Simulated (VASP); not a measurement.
# CoSi2 (Fm-3m) in VASP: a series of runs, part 2 of 2

VASP 6.6.1. Earlier steps stand in the parts before.

## (4) Single point, PBEsol (11.50 Å³/atom)

This run uses another cell than the first one, of 11.50 Å³/atom.

File INCAR:

```
SYSTEM = CoSi2
  PREC = Accurate
  ENCUT = 520
  EDIFF = 1E-6
  ISMEAR = 0
  SIGMA = 0.15
  LREAL = .False.
  LASPH = .True.
  NELM = 60
  ALGO = Normal
  ISIF = 2
  LWAVE = .False.
  LCHARG = .False.
  GGA = PS
  NBANDS = 16
```

File KPOINTS:

```
regular mesh
0
Gamma
  14 14 14
  0 0 0
```

File POSCAR:

```
CoSi2
1.0
    0.0000000000      2.5835250176      2.5835250176
    2.5835250176      0.0000000000      2.5835250176
    2.5835250176      2.5835250176      0.0000000000
Co Si
1 2
Direct
    0.0000000000      0.0000000000      0.0000000000
    0.2500000000      0.2500000000      0.2500000000
    0.7500000000      0.7500000000      0.7500000000
```

Potentials or basis: VASP PAW PBE potentials, release 64 (Co, Si).

Launch:

```
cat potpaw_PBE.64/Co/POTCAR potpaw_PBE.64/Si/POTCAR > POTCAR
mpirun -np 1 vasp_std > vasp.out
```

OUTCAR:

```text
SYSTEM = CoSi2
   PREC = Accurate
   ENCUT = 520
   EDIFF = 1E-6
   ISMEAR = 0
   LREAL = .False.
   LASPH = .True.
   NELM = 60
   ISIF = 2
   GGA = PS

 ion  position               nearest neighbor table
   1  0.000  0.000  0.000-   3 2.24   3 2.24   3 2.24   2 2.24   3 2.24   2 2.24   2 2.24   2 2.24

   2  0.250  0.250  0.250-   1 2.24   1 2.24   1 2.24   1 2.24   3 2.58   3 2.58   3 2.58   3 2.58
                             3 2.58   3 2.58
   3  0.750  0.750  0.750-   1 2.24   1 2.24   1 2.24   1 2.24   2 2.58   2 2.58   2 2.58   2 2.58
                             2 2.58   2 2.58

  LATTYP: Found a face centered cubic cell.
 ALAT       =     5.1670500352

  Lattice vectors:

 A1 = (   0.0000000000,   2.5835250176,   2.5835250176)
 A2 = (   2.5835250176,   0.0000000000,   2.5835250176)
 A3 = (   2.5835250176,   2.5835250176,   0.0000000000)

Analysis of symmetry for initial positions (statically):
=====================================================================
 Subroutine PRICEL returns:
 Original cell was already a primitive cell.

 Routine SETGRP: Setting up the symmetry group for a
 face centered cubic supercell.

[... 164 lines left out ...]
  free energy    TOTEN  =       -20.81569841 eV

  energy without entropy =      -20.80561215  energy(sigma->0) =      -20.81065528

 E-fermi :  11.5253     XC(G=0): -12.3560

 val. band max:       11.4467963391   @ k =   0.4286   0.0714   0.0000
 cond. band min:      11.5296568279   @ k =   0.3571   0.0714   0.0000
 fundamental gap:      0.0828604888
 Fermi energy:        11.5253352946

 k-point     1 :       0.0000    0.0000    0.0000
  band No.  band energies     occupation
      1      -2.4656      2.00000
      2       6.9253      2.00000
      3       6.9253      2.00000
      4       6.9253      2.00000
      5       9.2230      2.00000
      6       9.2230      2.00000
[... 433 lines left out ...]
      3       7.0973      2.00000
      4       7.1602      2.00000
      5       8.3406      2.00000
      6       9.4407      2.00000
[... 8 lines left out ...]
     15      20.2993      0.00000
     16      20.7357      0.00000

 [... further k-points ...]
[... 5 lines left out ...]
  --------------------------------------------------------------------------------------
  -------------------------------------------------------------------------------------
  Total        4.2248544      4.2248544      4.2248544     -0.0000000     -0.0000000      0.0000000
  in kB      196.2701772    196.2701772    196.2701772     -0.0000000     -0.0000000      0.0000000
  external PRESSURE =     196.2701772 kB  Pullay stress =       0.0000000 kB

 VOLUME and BASIS-vectors are now :
 -----------------------------------------------------------------------------
  energy-cutoff  :      520.00
  volume of cell :       34.49
      direct lattice vectors                 reciprocal lattice vectors
     0.000000000  2.583525018  2.583525018    -0.193534027  0.193534027  0.193534027
     2.583525018  0.000000000  2.583525018     0.193534027 -0.193534027  0.193534027
     2.583525018  2.583525018  0.000000000     0.193534027  0.193534027 -0.193534027

 POSITION                                       TOTAL-FORCE (eV/Angst)
 -----------------------------------------------------------------------------------
      0.00000      0.00000      0.00000         0.000000      0.000000     -0.000000
      1.29176      1.29176      1.29176         0.000000      0.000000      0.000000
      3.87529      3.87529      3.87529        -0.000000     -0.000000      0.000000
 -----------------------------------------------------------------------------------
    total drift:                               -0.000000     -0.000000      0.000000

  FREE ENERGIE OF THE ION-ELECTRON SYSTEM (eV)
  ---------------------------------------------------
  free  energy   TOTEN  =       -20.8156984131 eV

  energy  without entropy=      -20.8056121477  energy(sigma->0) =      -20.81065528
```

Run time: 24 s. Hardware: 1 thread of Intel Xeon 6975P-C (Granite Rapids), shared host; peak memory 0.19 GiB.

What came out:

| Item | Value |
| --- | --- |
| Free energy | -20.8157 eV |
| Pressure | 19.6 GPa |
| Band gap on the k mesh | zero (an odd number of electrons rules out a gap without spin polarisation) |

Levels at points of the mesh, in eV from the Fermi level:
| k point | band 5 | band 6 | band 7 | band 8 | band 9 | band 10 | band 11 | band 12 | band 13 | band 14 |
| --- | --- | --- | --- | --- | --- | --- | --- | --- | --- | --- |
| (0.00, 0.00, 0.00) | -2.30 | -2.30 | 1.91 | 3.43 | 3.43 | 3.43 | 3.87 | 3.87 | 3.87 | 6.15 |
| (0.50, 0.00, 0.00) | -2.47 | -1.96 | -1.96 | -0.52 | -0.52 | 2.99 | 3.75 | 3.75 | 5.33 | 10.86 |
| (0.50, 0.50, 0.00) | -3.97 | -2.30 | -2.30 | -2.27 | -1.60 | 2.05 | 2.93 | 8.69 | 10.72 | 10.72 |

Caveat: the cell stands under pressure; the PAW data sets were made with another functional, which shifts forces and pressure a little; the run has no spin polarisation. Spin polarisation is off, so any magnetic state and its effect on volume and gap are missing.

## (5) Single point, PBEsol (12.00 Å³/atom)

File INCAR:

```
SYSTEM = CoSi2
ALGO = Normal
EDIFF = 1E-6
ENCUT = 520
GGA = PS
ISIF = 2
ISMEAR = 0
LASPH = .True.
LCHARG = .False.
LREAL = .False.
LWAVE = .False.
NBANDS = 16
NELM = 60
PREC = Accurate
SIGMA = 0.15
```

File KPOINTS:

```
k-points
0
Gamma
  14 14 14
  0 0 0
```

File POSCAR:

```
CoSi2
1.0
    0.0000000000      2.6204501684      2.6204501684
    2.6204501684      0.0000000000      2.6204501684
    2.6204501684      2.6204501684      0.0000000000
Co Si
1 2
Direct
    0.0000000000      0.0000000000      0.0000000000
    0.2500000000      0.2500000000      0.2500000000
    0.7500000000      0.7500000000      0.7500000000
```

Potentials or basis: VASP PAW PBE potentials, release 64 (Co, Si).

Launch:

```
cat potpaw_PBE.64/Co/POTCAR potpaw_PBE.64/Si/POTCAR > POTCAR
mpirun -np 1 vasp_std > vasp.out
```

OUTCAR:

```text
SYSTEM = CoSi2
   EDIFF = 1E-6
   ENCUT = 520
   GGA = PS
   ISIF = 2
   ISMEAR = 0
   LASPH = .True.
   LREAL = .False.
   NELM = 60
   PREC = Accurate

 ion  position               nearest neighbor table
   1  0.000  0.000  0.000-   2 2.27   3 2.27   3 2.27   3 2.27   3 2.27   2 2.27   2 2.27   2 2.27

   2  0.250  0.250  0.250-   1 2.27   1 2.27   1 2.27   1 2.27   3 2.62   3 2.62   3 2.62   3 2.62
                             3 2.62   3 2.62
   3  0.750  0.750  0.750-   1 2.27   1 2.27   1 2.27   1 2.27   2 2.62   2 2.62   2 2.62   2 2.62
[... 647 lines left out ...]
     15      19.4951      0.00000
     16      19.8483      0.00000

 [... further k-points ...]
[... 5 lines left out ...]
  --------------------------------------------------------------------------------------
  -------------------------------------------------------------------------------------
  Total        1.9804593      1.9804593      1.9804593      0.0000000      0.0000000      0.0000000
  in kB       88.1695851     88.1695851     88.1695851      0.0000000      0.0000000      0.0000000
  external PRESSURE =      88.1695851 kB  Pullay stress =       0.0000000 kB

 VOLUME and BASIS-vectors are now :
 -----------------------------------------------------------------------------
  energy-cutoff  :      520.00
  volume of cell :       35.99
      direct lattice vectors                 reciprocal lattice vectors
     0.000000000  2.620450168  2.620450168    -0.190806910  0.190806910  0.190806910
     2.620450168  0.000000000  2.620450168     0.190806910 -0.190806910  0.190806910
     2.620450168  2.620450168  0.000000000     0.190806910  0.190806910 -0.190806910

 POSITION                                       TOTAL-FORCE (eV/Angst)
 -----------------------------------------------------------------------------------
      0.00000      0.00000      0.00000        -0.000000     -0.000000     -0.000000
      1.31023      1.31023      1.31023        -0.000000     -0.000000     -0.000000
      3.93068      3.93068      3.93068         0.000000      0.000000      0.000000
 -----------------------------------------------------------------------------------
    total drift:                               -0.000000     -0.000000      0.000000

  FREE ENERGIE OF THE ION-ELECTRON SYSTEM (eV)
  ---------------------------------------------------
  free  energy   TOTEN  =       -20.9472591937 eV

  energy  without entropy=      -20.9367648291  energy(sigma->0) =      -20.94201201
```

OSZICAR:

```text
N       E                     dE             d eps       ncg     rms          rms(c)
DAV:   1     0.603572962626E+02    0.60357E+02   -0.68608E+03  3336   0.103E+03
DAV:   2    -0.192945301376E+02   -0.79652E+02   -0.71285E+02  3664   0.205E+02
DAV:   3    -0.225148671121E+02   -0.32203E+01   -0.31699E+01  4400   0.460E+01
DAV:   4    -0.225679216309E+02   -0.53055E-01   -0.53031E-01  4000   0.562E+00
DAV:   5    -0.225694759732E+02   -0.15543E-02   -0.15543E-02  4368   0.985E-01    0.160E+01
DAV:   6    -0.257177784564E+02   -0.31483E+01   -0.24775E+01  3568   0.105E+02    0.166E+01
DAV:   7    -0.210084354388E+02    0.47093E+01   -0.11107E+01  4216   0.820E+01    0.375E+00
DAV:   8    -0.209812232242E+02    0.27212E-01   -0.68558E-01  3728   0.498E+00    0.185E+00
DAV:   9    -0.209475556801E+02    0.33668E-01   -0.78026E-02  4104   0.538E+00    0.485E-01
DAV:  10    -0.209474064012E+02    0.14928E-03   -0.59641E-03  4656   0.115E+00    0.119E-01
DAV:  11    -0.209472516771E+02    0.15472E-03   -0.64170E-04  4512   0.460E-01    0.332E-02
DAV:  12    -0.209472600357E+02   -0.83586E-05   -0.35384E-05  3800   0.424E-02    0.122E-02
DAV:  13    -0.209472591937E+02    0.84191E-06   -0.24037E-06  4104   0.245E-02
   1 F= -.20947259E+02 E0= -.20942012E+02  d E =-.104944E-01
```

Wall time 23 s (1 thread of Intel Xeon 6975P-C (Granite Rapids), shared host); peak memory 0.19 GiB.

What came out:

| Quantity | Value |
| --- | --- |
| Free energy | -20.9473 eV |
| Pressure | 8.8 GPa |
| Band gap on the k mesh | zero (an odd number of electrons rules out a gap without spin polarisation) |

Caveat: the cell stands under pressure; the PAW data sets were made with another functional, which shifts forces and pressure a little; the run has no spin polarisation. Spin polarisation is off, so any magnetic state and its effect on volume and gap are missing.

## (6) Single point, PBEsol (13.00 Å³/atom)

This run uses another cell than the first one, of 13.00 Å³/atom.

File INCAR:

```
SYSTEM = CoSi2
PREC     = Accurate       ! precision mode
ENCUT    = 520            ! plane-wave cutoff, eV
EDIFF    = 1E-6           ! SCF threshold, eV
ISMEAR   = 0              ! smearing method
SIGMA    = 0.15           ! smearing width, eV
LREAL    = .False.        ! projectors in reciprocal space
LASPH    = .True.         ! aspherical terms in the spheres
NELM     = 60             ! most SCF steps
ALGO     = Normal         ! electronic algorithm
ISIF     = 2              ! what is computed and relaxed
LWAVE    = .False.        ! write WAVECAR
LCHARG   = .True.         ! write CHGCAR
GGA      = PS             ! functional
LELF     = .True.         ! ELF
LVHAR    = .True.       
NBANDS   = 16             ! bands
```

File KPOINTS:

```
Automatic mesh
0
Gamma
  14 14 14
  0 0 0
```

File POSCAR:

```
CoSi2
1.0
    0.0000000000      2.6913302155      2.6913302155
    2.6913302155      0.0000000000      2.6913302155
    2.6913302155      2.6913302155      0.0000000000
Co Si
1 2
Direct
    0.0000000000      0.0000000000      0.0000000000
    0.2500000000      0.2500000000      0.2500000000
    0.7500000000      0.7500000000      0.7500000000
```

Potentials or basis: VASP PAW PBE potentials, release 64 (Co, Si).

Launch:

```
cat potpaw_PBE.64/Co/POTCAR potpaw_PBE.64/Si/POTCAR > POTCAR
mpirun -np 1 vasp_std > vasp.out
```

Wall time 26 s (1 thread of Intel Xeon 6975P-C (Granite Rapids), shared host); peak memory 0.2 GiB.

The run converged. Its results:

| Property | Result |
| --- | --- |
| Free energy | -20.9544 eV |
| Pressure | -7.0 GPa |
| Band gap on the k mesh | zero (an odd number of electrons rules out a gap without spin polarisation) |

Levels at points of the mesh, in eV from the Fermi level:
| k point | band 7 | band 8 | band 9 | band 10 | band 11 | band 12 |
| --- | --- | --- | --- | --- | --- | --- |
| (0.00, 0.00, 0.00) | 0.64 | 3.36 | 3.36 | 3.36 | 3.42 | 3.42 |
| (0.50, 0.00, 0.00) | -1.60 | -0.46 | -0.46 | 2.60 | 3.37 | 3.37 |
| (0.50, 0.50, 0.00) | -1.94 | -1.89 | -1.30 | 1.51 | 2.86 | 8.57 |

Caveat: the cell stands under tension; the PAW data sets were made with another functional, which shifts forces and pressure a little; the run has no spin polarisation. Spin polarisation is off, so any magnetic state and its effect on volume and gap are missing.

## (7) The runs side by side

```csv
spin,fixed moment (μB),cell,gap on the mesh (eV),pressure (GPa)
"collinear, ferromagnetic start",2.2,"a = 3.706 Å, angles 60.0°, 3 atoms",-,26.4
off,-,"a = 3.600 Å, angles 60.0°, 3 atoms",none,33.2
off,-,"a = 3.654 Å, angles 60.0°, 3 atoms",none,19.6
off,-,"a = 3.706 Å, angles 60.0°, 3 atoms",none,8.8
off,-,"a = 3.806 Å, angles 60.0°, 3 atoms",none,-7.0
```

Alike in all rows: task single point; level PBEsol; potentials or basis VASP PAW PBE potentials, release 64 (Co, Si); k mesh 14 × 14 × 14; cutoff (eV) 520; smearing gaussian 0.15 eV.

Caveats: the PAW data sets were made with another functional, which shifts forces and pressure a little; the cell stands under pressure (at least some runs); the total moment is fixed, so each spin has its own Fermi level (at least some runs); the cell stands under tension (at least some runs).

Total energies depend on the potentials used, so only differences within one code and one set of settings carry meaning.
